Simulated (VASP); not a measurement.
# Ti3SiPd2 (R-3m) in VASP: single point with PBE

Aim: the single point of Ti3SiPd2 with PBE.

Program: VASP 6.6.1. These are calculated values, not measurements. Logs are shortened: lines on timing, memory, paths and dates and some standing lists are left out, and cuts for length are marked.

## (1) The cell of the first run

It takes space group R-3m (No. 166, trigonal). Conventional cell: a = 5.083 Å, b = 5.083 Å, c = 12.576 Å, α = 90.00°, β = 90.00°, γ = 120.00°. Ti (site symmetry 2/m) has 4 Ti at 2.54 Å and 2 Si at 2.56 Å and 6 Pd at 2.94 to 3.08 Å within 3.4 Å. Within 3.4 Å of Si (site symmetry -3m) lie 6 Ti at 2.56 Å and 6 Pd at 3.00 Å. Within 3.9 Å of Pd (site symmetry 3m) lie 9 Ti at 2.94 to 3.08 Å and 4 Pd at 2.97 to 3.18 Å and 3 Si at 3.00 Å.

## (2) Single point, PBE

Input file INCAR:

```
SYSTEM = Ti3SiPd2
ALGO     = Normal         ! electronic algorithm
EDIFF    = 1E-6           ! SCF threshold, eV
ENCUT    = 500            ! plane-wave cutoff, eV
GGA      = PE             ! functional
GGA_COMPAT= .FALSE.      
ISIF     = 2              ! what is computed and relaxed
ISMEAR   = 0              ! smearing method
LASPH    = .TRUE.         ! aspherical terms in the spheres
LCHARG   = .TRUE.         ! write CHGCAR
LELF     = .TRUE.         ! ELF
LREAL    = .FALSE.        ! projectors in reciprocal space
LVHAR    = .TRUE.       
LWAVE    = .FALSE.        ! write WAVECAR
NBANDS   = 39             ! bands
NELM     = 120            ! most SCF steps
PREC     = Accurate       ! precision mode
SIGMA    = 0.2            ! smearing width, eV
```

Input file KPOINTS:

```
k-points
0
G
  4 4 4
  0 0 0
```

Input file POSCAR:

```
Ti3SiPd2
1.0
    2.5416307582      1.4674112042      4.1918436810
   -2.5416307582      1.4674112042      4.1918436810
    0.0000000000     -2.9348224031      4.1918436828
Ti Si Pd
3 1 2
Direct
    0.5000000000      0.0000000000      0.5000000000
    0.5000000000      0.5000000000      0.0000000000
    0.0000000000      0.5000000000      0.5000000000
    0.5000000000      0.5000000000      0.5000000000
    0.8820359348      0.8820359348      0.8820359348
    0.1179640652      0.1179640652      0.1179640652
```

Potentials or basis: VASP PAW PBE potentials, release 64 (Ti_sv, Si, Pd).

On the command line:

```bash
cat potpaw_PBE.64/Ti_sv/POTCAR potpaw_PBE.64/Si/POTCAR potpaw_PBE.64/Pd/POTCAR > POTCAR
mpirun -np 1 vasp_std > vasp.out
```

OUTCAR:

```text
SYSTEM = Ti3SiPd2
   EDIFF = 1E-6
   ENCUT = 500
   GGA = PE
   ISIF = 2
   ISMEAR = 0
   LASPH = .TRUE.
   LREAL = .FALSE.
   NELM = 120
   PREC = Accurate

 ion  position               nearest neighbor table
   1  0.500  0.000  0.500-   3 2.54   3 2.54   2 2.54   2 2.54   4 2.56   4 2.56   6 2.94   5 2.94
                             6 2.94   5 2.94   6 3.08   5 3.08
   2  0.500  0.500  0.000-   1 2.54   3 2.54   1 2.54   3 2.54   4 2.56   4 2.56   6 2.94   5 2.94
                             6 2.94   5 2.94   6 3.08   5 3.08
   3  0.000  0.500  0.500-   1 2.54   1 2.54   2 2.54   2 2.54   4 2.56   4 2.56   6 2.94   5 2.94
                             5 2.94   6 2.94   6 3.08   5 3.08
   4  0.500  0.500  0.500-   2 2.56   2 2.56   3 2.56   1 2.56   1 2.56   3 2.56   6 3.00   5 3.00
                             6 3.00   5 3.00   6 3.00   5 3.00
   5  0.882  0.882  0.882-   1 2.94   3 2.94   2 2.94   2 2.94   1 2.94   3 2.94   6 2.97   4 3.00
                             4 3.00   4 3.00   3 3.08   1 3.08   2 3.08   6 3.18   6 3.18   6 3.18
   6  0.118  0.118  0.118-   1 2.94   3 2.94   2 2.94   2 2.94   1 2.94   3 2.94   5 2.97   4 3.00
                             4 3.00   4 3.00   1 3.08   3 3.08   2 3.08   5 3.18   5 3.18   5 3.18

  LATTYP: Found a trigonal (rhomboedric) cell.
 ALAT       =     5.1171023049
 COS(alpha) =     0.5065914041

  Lattice vectors:

 A1 = (   2.5416307582,   1.4674112042,   4.1918436810)
 A2 = (  -2.5416307582,   1.4674112042,   4.1918436810)
 A3 = (   0.0000000000,  -2.9348224031,   4.1918436828)

Analysis of symmetry for initial positions (statically):
=====================================================================
 Subroutine PRICEL returns:
 Original cell was already a primitive cell.

 Routine SETGRP: Setting up the symmetry group for a
 trigonal (rhombohedral) supercell.

 Subroutine GETGRP returns: Found 12 space group operations
 (whereof 12 operations were pure point group operations)
 out of a pool of 12 trial point group operations.

The static configuration has the point symmetry D_3d.

Analysis of symmetry for dynamics (positions and initial velocities):
=====================================================================
 Subroutine PRICEL returns:
 Original cell was already a primitive cell.

 Routine SETGRP: Setting up the symmetry group for a
 trigonal (rhombohedral) supercell.

 Subroutine GETGRP returns: Found 12 space group operations
 (whereof 12 operations were pure point group operations)
 out of a pool of 12 trial point group operations.

The dynamic configuration has the point symmetry D_3d.

 Subroutine INISYM returns: Found 12 space group operations
 (whereof 12 operations are pure point group operations),
 and found     1 'primitive' translations

----------------------------------------------------------------------------------------

                                     Primitive cell

  volume of cell :      93.8038

  direct lattice vectors                    reciprocal lattice vectors
     2.541630758  1.467411204  4.191843681     0.196724091  0.113578707  0.079519505
    -2.541630758  1.467411204  4.191843681    -0.196724091  0.113578707  0.079519505
     0.000000000 -2.934822403  4.191843683     0.000000000 -0.227157413  0.079519505

  length of vectors
     5.117102305  5.117102305  5.117102305     0.240673726  0.240673726  0.240673726

  position of ions in fractional coordinates (direct lattice)
     0.500000000  0.000000000  0.500000000
     0.500000000  0.500000000  0.000000000
     0.000000000  0.500000000  0.500000000
     0.500000000  0.500000000  0.500000000
     0.882035935  0.882035935  0.882035935
     0.117964065  0.117964065  0.117964065

  ion indices of the primitive-cell ions
   primitive index   ion index
                 1           1
                 2           2
                 3           3
                 4           4
                 5           5
                 6           6

----------------------------------------------------------------------------------------

 KPOINTS: k-points

Automatic generation of k-mesh.
 Grid dimensions read from file:
 generate k-points for:    4    4    4

 Generating k-lattice:

  Cartesian coordinates                     Fractional coordinates (reciprocal lattice)
     0.049181023  0.028394677  0.019879876     0.250000000  0.000000000  0.000000000
    -0.049181023  0.028394677  0.019879876     0.000000000  0.250000000  0.000000000
     0.000000000 -0.056789353  0.019879876     0.000000000  0.000000000  0.250000000

  Length of vectors
     0.060168431  0.060168431  0.060168431

  Shift w.r.t. Gamma in fractional coordinates (k-lattice)
     0.000000000  0.000000000  0.000000000

 Subroutine IBZKPT returns following result:
 ===========================================

 Found     13 irreducible k-points:

 Following reciprocal coordinates:
            Coordinates               Weight
  0.000000  0.000000  0.000000      1.000000
  0.250000  0.000000 -0.000000      6.000000
  0.500000  0.000000 -0.000000      3.000000
  0.250000  0.250000 -0.000000      6.000000
  0.500000  0.250000 -0.000000     12.000000
 -0.250000  0.250000  0.000000      6.000000
  0.500000  0.500000 -0.000000      3.000000
  0.250000  0.250000  0.250000      2.000000
  0.500000  0.250000  0.250000      6.000000
 -0.250000  0.250000  0.250000      6.000000
  0.500000  0.500000  0.250000      6.000000
 -0.250000  0.500000  0.250000      6.000000
  0.500000  0.500000  0.500000      1.000000
   k-points           NKPTS =     13   k-points in BZ     NKDIM =     13   number of bands    NBANDS=     39
   number of dos      NEDOS =    301   number of ions     NIONS =      6
   total plane-waves  NPLWV =  64000
   dimension x,y,z NGX =    40 NGY =   40 NGZ =   40
   dimension x,y,z NGXF=    80 NGYF=   80 NGZF=   80
   ions per type =               3   1   2
   NGX,Y,Z   is equivalent  to a cutoff of  13.00, 13.00, 13.00 a.u.
   NGXF,Y,Z  is equivalent  to a cutoff of  25.99, 25.99, 25.99 a.u.
 SYSTEM =  Ti3SiPd2
   PREC   = accura    normal or accurate (medium, high low for compatibility)
   ISTART =      0    job   : 0-new  1-cont  2-samecut
   ICHARG =      2    charge: 1-file 2-atom 10-const
   ISPIN  =      1    spin polarized calculation?
   LNONCOLLINEAR =      F non collinear calculations
   LSORBIT =      F    spin-orbit coupling
   LASPH  =      T    aspherical Exc in radial PAW
   ENCUT  =  500.0 eV  36.75 Ry    6.06 a.u.   9.33  9.33  9.33*2*pi/ulx,y,z
   NELM   =    120;   NELMIN=  2; NELMDL= -5     # of ELM steps
   EDIFF  = 0.1E-05   stopping-criterion for ELM
   LREAL  =      F    real-space projection
   EDIFFG = 0.1E-04   stopping-criterion for IOM
   NSW    =      0    number of steps for IOM
   IBRION =     -1    ionic relax: 0-MD 1-quasi-New 2-CG
   NFREE  =      0    steps in history (QN), initial steepest desc. (CG)
   ISIF   =      2    stress and relaxation
   ISYM   =      2    0-nonsym 1-usesym 2-fastsym
   POTIM  = 0.5000    time-step for ionic-motion
   TEBEG  =    0.0;   TEEND  =   0.0 temperature during run
   PSTRESS=    0.0 pullay stress
   NELECT =      60.0000    total number of electrons
   NUPDOWN=      -1.0000    fix difference up-down
   EMIN   =  10.00;   EMAX   =-10.00  energy-range for DOS
   EFERMI =   0.00;   METHOD = LEGACY
   ISMEAR =     0;   SIGMA  =   0.20  broadening in eV -4-tet -1-fermi 0-gaus
   EFERMI_NEDOS =   21; number of points for ismear=-14 and -15
   IALGO  =     38    algorithm
   IMIX   =      4    mixing-type and parameters
     AMIX     =   0.40;   BMIX     =  1.00
     AMIX_MAG =   1.60;   BMIX_MAG =  1.00
  volume/ion in A,a.u.               =      15.63       105.50
  Fermi-wavevector in a.u.,A,eV,Ry     =   1.410539  2.665532 27.070420  1.989620
  Thomas-Fermi vector in A             =   2.532482
   LORBIT       =      0    0 simple, 1 ext, 2 COOP (PROOUT), +10 PAW based schemes
   GGA     = PE    functional components
   LHFCALC =     F    Hartree Fock is set to
   AEXX    =    0.0000 exact exchange contribution
   IVDW    =     0    specifies the selected vdW correction
   LEPSILON=     F    determine dielectric tensor
   LRPA    =     F    only Hartree local field effects (RPA)
 non-spin polarized calculation
 Gauss-broadening in eV      SIGMA  =   0.20
  energy-cutoff  :      500.00
  volume of cell :       93.80
 maximum number of plane-waves:      2415
 NGX is ok and might be reduce to    40

 number of electron      60.0000002 magnetization

 Free energy of the ion-electron system (eV)
  ---------------------------------------------------
  ext. energy  EPLUGINS =         0.00000000
  ---------------------------------------------------
  free energy    TOTEN  =       -41.41594926 eV

  energy without entropy =      -41.32437147  energy(sigma->0) =      -41.37016037

 E-fermi :   9.3207     XC(G=0): -12.0418

 val. band max:        9.3145240202   @ k =   0.5000   0.5000  -0.0000
 cond. band min:       9.3407934656   @ k =   0.5000   0.5000  -0.0000
 fundamental gap:      0.0262694453
 Fermi energy:         9.3207430705

 k-point     1 :       0.0000    0.0000    0.0000
  band No.  band energies     occupation
      1     -47.2818      2.00000
      2     -47.0136      2.00000
      3     -47.0136      2.00000
      4     -24.1864      2.00000
      5     -23.7521      2.00000
      6     -23.7521      2.00000
[... 31 lines left out ...]
     38      12.6224      0.00000
     39      12.7042      0.00000

 k-point     2 :       0.2500    0.0000   -0.0000
  band No.  band energies     occupation
      1     -47.2484      2.00000
      2     -47.0486      2.00000
      3     -47.0138      2.00000
      4     -24.0378      2.00000
      5     -23.7143      2.00000
      6     -23.6625      2.00000
[... 31 lines left out ...]
     38      12.3226      0.00000
     39      12.6187      0.00000

 k-point     3 :       0.5000    0.0000   -0.0000
  band No.  band energies     occupation
      1     -47.1939      2.00000
      2     -47.1049      2.00000
      3     -47.0139      2.00000
      4     -23.9015      2.00000
      5     -23.6180      2.00000
      6     -23.5467      2.00000
[... 31 lines left out ...]
     38      11.9167      0.00000
     39      12.1475      0.00000

 k-point     4 :       0.2500    0.2500   -0.0000
  band No.  band energies     occupation
      1     -47.2484      2.00000
      2     -47.0486      2.00000
      3     -47.0138      2.00000
      4     -24.0384      2.00000
      5     -23.7142      2.00000
      6     -23.6648      2.00000
[... 31 lines left out ...]
     38      12.0848      0.00000
     39      12.5407      0.00000
[... 292 lines left out ...]
     38      11.8740      0.00000
     39      12.4743      0.00000

 k-point    12 :      -0.2500    0.5000    0.2500
  band No.  band energies     occupation
      1     -47.1937      2.00000
      2     -47.1047      2.00000
      3     -47.0141      2.00000
      4     -23.8185      2.00000
      5     -23.6779      2.00000
      6     -23.6250      2.00000
[... 31 lines left out ...]
     38      11.8957      0.00000
     39      12.0534      0.00000

 k-point    13 :       0.5000    0.5000    0.5000
  band No.  band energies     occupation
      1     -47.2814      2.00000
      2     -47.0137      2.00000
      3     -47.0137      2.00000
      4     -24.1884      2.00000
      5     -23.7518      2.00000
      6     -23.7518      2.00000
[... 31 lines left out ...]
     38      12.4887      0.00000
     39      12.4890      0.00000

------------------------ aborting loop because EDIFF is reached ----------------------------------------

  FORCE on cell =-STRESS in cart. coord.  units (eV):
  Direction    XX          YY          ZZ          XY          YZ          ZX
  --------------------------------------------------------------------------------------
  -------------------------------------------------------------------------------------
  Total        0.2541771      0.2541771     -0.2471330      0.0000000     -0.0000000      0.0000000
  in kB        4.3413656      4.3413656     -4.2210514      0.0000000     -0.0000000      0.0000000
  external PRESSURE =       1.4872266 kB  Pullay stress =       0.0000000 kB

 VOLUME and BASIS-vectors are now :
 -----------------------------------------------------------------------------
  energy-cutoff  :      500.00
  volume of cell :       93.80
      direct lattice vectors                 reciprocal lattice vectors
     2.541630758  1.467411204  4.191843681     0.196724091  0.113578707  0.079519505
    -2.541630758  1.467411204  4.191843681    -0.196724091  0.113578707  0.079519505
     0.000000000 -2.934822403  4.191843683     0.000000000 -0.227157413  0.079519505

 POSITION                                       TOTAL-FORCE (eV/Angst)
 -----------------------------------------------------------------------------------
      1.27082     -0.73371      4.19184        -0.000000      0.000000      0.000000
      0.00000      1.46741      4.19184         0.000000      0.000000      0.000000
     -1.27082     -0.73371      4.19184        -0.000000      0.000000      0.000000
      0.00000      0.00000      6.28777        -0.000000      0.000000      0.000000
      0.00000      0.00000     11.09207        -0.000000      0.000000      0.016139
      0.00000      0.00000      1.48346        -0.000000     -0.000000     -0.016139
 -----------------------------------------------------------------------------------
    total drift:                               -0.000000      0.000000     -0.000000

  FREE ENERGIE OF THE ION-ELECTRON SYSTEM (eV)
  ---------------------------------------------------
  free  energy   TOTEN  =       -41.4159492589 eV

  energy  without entropy=      -41.3243714744  energy(sigma->0) =      -41.37016037
```

It took 63 s on 1 thread of Intel Xeon 8481C, shared host; peak memory 0.26 GiB.

What came out:

```
Free energy            : -41.4159 eV
Pressure               : 0.1 GPa
Largest force          : 0.016 eV/Å
Band gap on the k mesh : zero (bands 30 and 31 overlap by 0.74 eV)
```

Forces in eV/Å, atoms in the order of the input:
```
Ti   0.000  0.000  0.000
Ti   0.000  0.000  0.000
Ti   0.000  0.000  0.000
Si   0.000  0.000  0.000
Pd   0.000  0.000  0.016
Pd   0.000  0.000 -0.016
```

Stress tensor (GPa, compression positive):
```
 0.43  0.00  0.00
 0.00  0.43  0.00
 0.00  0.00 -0.42
```

Caveat: the k points lie up to 0.38 Å⁻¹ apart, too coarse for converged energies and pressures of a metal.

The gap in the log of VASP goes by the Fermi energy; the results here count the filled bands.